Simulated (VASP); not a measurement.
# BaZnPF (P1) in VASP: single point with PBE

Aim: the single point of BaZnPF with PBE.

Everything below comes from runs of VASP 6.6.1. Logs are shortened: lines on timing, memory, paths and dates and some standing lists are left out, and cuts for length are marked.

**1. The cell of the first run**

The typed cell holds 8 atoms: a = 4.256 Å, b = 4.255 Å, c = 9.648 Å, α = 90.17°, β = 90.01°, γ = 90.06°.

**2. Single point, PBE**

The input, INCAR:

```
  ALGO = Normal
  EDIFF = 1E-7
  ENCUT = 520
  GGA = PE
  ISIF = 2
  ISMEAR = 1
  LASPH = True
  LCHARG = False
  LREAL = False
  LWAVE = False
  NBANDS = 44
  NELM = 100
  PREC = Accurate
  SIGMA = 0.112
```

The input, KPOINTS:

```
k-points
0
Gamma
  4 4 2
```

The input, POSCAR:

```
BaZnPF
1.0
    4.2564040000     -0.0020860000     -0.0004220000
   -0.0020860000      4.2554390000     -0.0063690000
   -0.0009600000     -0.0144920000      9.6480850000
Ba Zn P F
2 2 2 2
Direct
    0.2516074716      0.2492037934      0.3429263276
    0.7606811837      0.7029878314      0.6635421783
    0.2505388431      0.7509225577      1.0094889663
    0.7576762914      0.2708163780      0.9994523855
    0.7206508459      0.7920367023      0.1551611119
    0.2776169785      0.2634703721      0.8337695198
    0.3131967062      0.7475585799      0.4784437917
    0.7977765440      0.2290111722      0.4953706600
```

Potentials or basis: VASP PAW PBE potentials, release 64 (Ba_sv, Zn, P, F).

On the command line:

```sh
> cat potpaw_PBE.64/Ba_sv/POTCAR potpaw_PBE.64/Zn/POTCAR potpaw_PBE.64/P/POTCAR potpaw_PBE.64/F/POTCAR > POTCAR
> mpirun -np 1 vasp_std > vasp.out
```

OUTCAR:

```text
EDIFF = 1E-7
   ENCUT = 520
   GGA = PE
   ISIF = 2
   ISMEAR = 1
   LASPH = True
   LREAL = False
   NELM = 100
   PREC = Accurate

 ion  position               nearest neighbor table
   1  0.252  0.249  0.343-   8 2.43   7 2.50   7 2.52   8 2.75   5 3.32   5 3.48   5 3.55   5 3.71
                             3 3.85   3 3.87   2 4.20   2 4.24   2 4.40   2 4.44
   2  0.761  0.703  0.664-   8 2.59   7 2.62   8 2.77   7 2.96   6 3.23   6 3.33   6 3.55   6 3.63
                             4 3.73   1 4.20   1 4.24   1 4.40   1 4.44
   3  0.251  0.751  0.009-   5 2.45   5 2.66   6 2.68   6 2.77   4 2.93   4 2.97   1 3.85   1 3.87

   4  0.758  0.271  0.999-   5 2.54   6 2.59   5 2.68   6 2.73   3 2.93   3 2.97   2 3.73
   5  0.721  0.792  0.155-   3 2.45   4 2.54   3 2.66   4 2.68   1 3.32   1 3.48   1 3.55   1 3.71

   6  0.278  0.263  0.834-   4 2.59   3 2.68   4 2.73   3 2.77   2 3.23   2 3.33   2 3.55   2 3.63

   7  0.313  0.748  0.478-   1 2.50   1 2.52   2 2.62   2 2.96
   8  0.798  0.229  0.495-   1 2.43   2 2.59   1 2.75   2 2.77

  LATTYP: Found a triclinic cell.
 ALAT       =     6.0158357279
 B/A-ratio  =     0.7075333710
 C/A-ratio  =     1.6037831430
 COS(alpha) =     0.0001979099
 COS(beta)  =     0.0022612131
 COS(gamma) =     0.7068400517

  Lattice vectors:

 A1 = (   4.2543180000,   4.2533530000,  -0.0067910000)
 A2 = (   4.2564040000,  -0.0020860000,  -0.0004220000)
 A3 = (   0.0009600000,   0.0144920000,  -9.6480850000)

Analysis of symmetry for initial positions (statically):
=====================================================================
 Subroutine PRICEL returns:
 Original cell was already a primitive cell.

 Routine SETGRP: Setting up the symmetry group for a
 triclinic supercell.

 Subroutine GETGRP returns: Found  1 space group operations
 (whereof  1 operations were pure point group operations)
 out of a pool of  2 trial point group operations.

The static configuration has the point symmetry C_1 .

Analysis of symmetry for dynamics (positions and initial velocities):
=====================================================================
 Subroutine PRICEL returns:
 Original cell was already a primitive cell.

 Routine SETGRP: Setting up the symmetry group for a
 triclinic supercell.

 Subroutine GETGRP returns: Found  1 space group operations
 (whereof  1 operations were pure point group operations)
 out of a pool of  2 trial point group operations.

[... 110 lines left out ...]
   NSW    =      0    number of steps for IOM
   IBRION =     -1    ionic relax: 0-MD 1-quasi-New 2-CG
   NFREE  =      0    steps in history (QN), initial steepest desc. (CG)
   ISIF   =      2    stress and relaxation
   ISYM   =      2    0-nonsym 1-usesym 2-fastsym
   POTIM  = 0.5000    time-step for ionic-motion
   TEBEG  =    0.0;   TEEND  =   0.0 temperature during run
   PSTRESS=    0.0 pullay stress
   NELECT =      68.0000    total number of electrons
   NUPDOWN=      -1.0000    fix difference up-down
   EMIN   =  10.00;   EMAX   =-10.00  energy-range for DOS
   EFERMI =   0.00;   METHOD = LEGACY
   ISMEAR =     1;   SIGMA  =   0.11  broadening in eV -4-tet -1-fermi 0-gaus
   EFERMI_NEDOS =   21; number of points for ismear=-14 and -15
   IALGO  =     38    algorithm
   IMIX   =      4    mixing-type and parameters
     AMIX     =   0.40;   BMIX     =  1.00
     AMIX_MAG =   1.60;   BMIX_MAG =  1.00
  volume/ion in A,a.u.               =      21.84       147.41
  Fermi-wavevector in a.u.,A,eV,Ry     =   1.195186  2.258573 19.435498  1.428469
  Thomas-Fermi vector in A             =   2.331157
   LORBIT       =      0    0 simple, 1 ext, 2 COOP (PROOUT), +10 PAW based schemes
   GGA     = PE    functional components
   LHFCALC =     F    Hartree Fock is set to
   AEXX    =    0.0000 exact exchange contribution
   IVDW    =     0    specifies the selected vdW correction
   LEPSILON=     F    determine dielectric tensor
   LRPA    =     F    only Hartree local field effects (RPA)
 non-spin polarized calculation
 Methfessel and Paxton  Order N= 1 SIGMA  =   0.11
  energy-cutoff  :      520.00
  volume of cell :      174.75
 maximum number of plane-waves:      4740
   NGX = 15   NGY = 15   NGZ = 35

 number of electron      67.9999989 magnetization

 Free energy of the ion-electron system (eV)
  ---------------------------------------------------
  ext. energy  EPLUGINS =         0.00000000
  ---------------------------------------------------
  free energy    TOTEN  =       -34.75626293 eV

  energy without entropy =      -34.75714262  energy(sigma->0) =      -34.75655616

 E-fermi :   2.8954     XC(G=0):  -9.4307

 val. band max:        2.8205388166   @ k =   0.0000   0.0000   0.0000
 cond. band min:       3.6435034276   @ k =   0.0000   0.0000   0.0000
 fundamental gap:      0.8229646110
 Fermi energy:         2.8953869216

 k-point     1 :       0.0000    0.0000    0.0000
  band No.  band energies     occupation
      1     -24.7334      2.00000
      2     -24.4575      2.00000
      3     -20.8367      2.00000
      4     -20.7534      2.00000
      5      -9.9060      2.00000
      6      -9.8485      2.00000
[... 929 lines left out ...]
     43       9.5253      0.00000
     44       9.5876      0.00000

------------------------ aborting loop because EDIFF is reached ----------------------------------------

  FORCE on cell =-STRESS in cart. coord.  units (eV):
  Direction    XX          YY          ZZ          XY          YZ          ZX
  --------------------------------------------------------------------------------------
  -------------------------------------------------------------------------------------
  Total       -1.3163812     -0.5363251     -1.5194850      0.0369966      0.2861645     -0.4365825
  in kB      -12.0688250     -4.9171269    -13.9309183      0.3391918      2.6236085     -4.0026689
  external PRESSURE =     -10.3056234 kB  Pullay stress =       0.0000000 kB

 VOLUME and BASIS-vectors are now :
 -----------------------------------------------------------------------------
  energy-cutoff  :      520.00
  volume of cell :      174.75
      direct lattice vectors                 reciprocal lattice vectors
     4.256404000 -0.002086000 -0.000422000     0.234940163  0.000115202  0.000023550
    -0.002086000  4.255439000 -0.006369000     0.000115202  0.234993966  0.000352986
    -0.000960000 -0.014492000  9.648085000     0.000010352  0.000155132  0.103647745

 POSITION                                       TOTAL-FORCE (eV/Angst)
 -----------------------------------------------------------------------------------
      1.07009      1.05498      3.30689         0.584430     -0.025405     -1.237117
      3.23566      2.98032      6.39711         0.291474      0.595936      0.374200
      1.06482      3.19484      0.08666        -0.158044      0.097554     -0.466231
      3.22345      1.13638      9.64076        -0.026557     -0.084627     -0.197099
      3.06558      3.36671      1.49166         0.468867     -0.261348     -0.744298
      1.18030      1.10852      8.04248        -0.161662     -0.182253      1.118038
      1.33107      3.17360      4.61117        -0.321884     -0.078445      0.656521
      3.39471      0.96570      4.77758        -0.676624     -0.061412      0.495986
 -----------------------------------------------------------------------------------
    total drift:                               -0.000139     -0.002977     -0.001010

  FREE ENERGIE OF THE ION-ELECTRON SYSTEM (eV)
  ---------------------------------------------------
  free  energy   TOTEN  =       -34.7562629350 eV

  energy  without entropy=      -34.7571426227  energy(sigma->0) =      -34.75655616
```

OSZICAR:

```text
N       E                     dE             d eps       ncg     rms          rms(c)
DAV:   1     0.649542586772E+03    0.64954E+03   -0.30535E+04  1760   0.161E+03
DAV:   2     0.479904673628E+02   -0.60155E+03   -0.56703E+03  1912   0.393E+02
DAV:   3    -0.338001001985E+02   -0.81791E+02   -0.80801E+02  1980   0.157E+02
DAV:   4    -0.380318636555E+02   -0.42318E+01   -0.42132E+01  2384   0.312E+01
DAV:   5    -0.381688019607E+02   -0.13694E+00   -0.13685E+00  2552   0.553E+00    0.116E+01
DAV:   6    -0.347080544752E+02    0.34607E+01   -0.12639E+01  2548   0.389E+01    0.728E+00
DAV:   7    -0.347710343783E+02   -0.62980E-01   -0.26268E+00  2168   0.875E+00    0.389E+00
DAV:   8    -0.347537720729E+02    0.17262E-01   -0.21007E-01  2232   0.278E+00    0.111E+00
DAV:   9    -0.347533293411E+02    0.44273E-03   -0.52013E-02  2616   0.176E+00    0.281E-01
DAV:  10    -0.347548471952E+02   -0.15179E-02   -0.84080E-03  2080   0.489E-01    0.197E-01
DAV:  11    -0.347561698576E+02   -0.13227E-02   -0.20434E-03  2068   0.362E-01    0.536E-02
DAV:  12    -0.347562409816E+02   -0.71124E-04   -0.35774E-04  2496   0.213E-01    0.198E-02
DAV:  13    -0.347562573251E+02   -0.16344E-04   -0.43794E-05  2092   0.436E-02    0.129E-02
DAV:  14    -0.347562626092E+02   -0.52841E-05   -0.11757E-05  2240   0.281E-02    0.430E-03
DAV:  15    -0.347562631366E+02   -0.52738E-06   -0.28009E-06  2280   0.158E-02    0.209E-03
DAV:  16    -0.347562630170E+02    0.11963E-06   -0.65504E-07  2112   0.487E-03    0.109E-03
DAV:  17    -0.347562629350E+02    0.81986E-07   -0.14784E-07  1632   0.321E-03
   1 F= -.34756263E+02 E0= -.34756556E+02  d E =0.879688E-03
```

It took 80 s on 1 thread of Intel Xeon 6975P-C (Granite Rapids), shared host; peak memory 0.35 GiB.

What came out:

```
Free energy            : -34.7563 eV
Pressure               : -1.0 GPa
Largest force          : 1.368 eV/Å
Band gap on the k mesh : 0.82 eV
```

Forces on the atoms (eV/Å):
```
Ba   0.584 -0.025 -1.237
Ba   0.291  0.596  0.374
Zn  -0.158  0.098 -0.466
Zn  -0.027 -0.085 -0.197
P    0.469 -0.261 -0.744
P   -0.162 -0.182  1.118
F   -0.322 -0.078  0.657
F   -0.677 -0.061  0.496
```

Caveat: spin-orbit coupling is left out, which moves the levels of the heavy elements; forces of over 1 eV/Å act on the atoms, so gaps and moduli don't describe the material at rest.
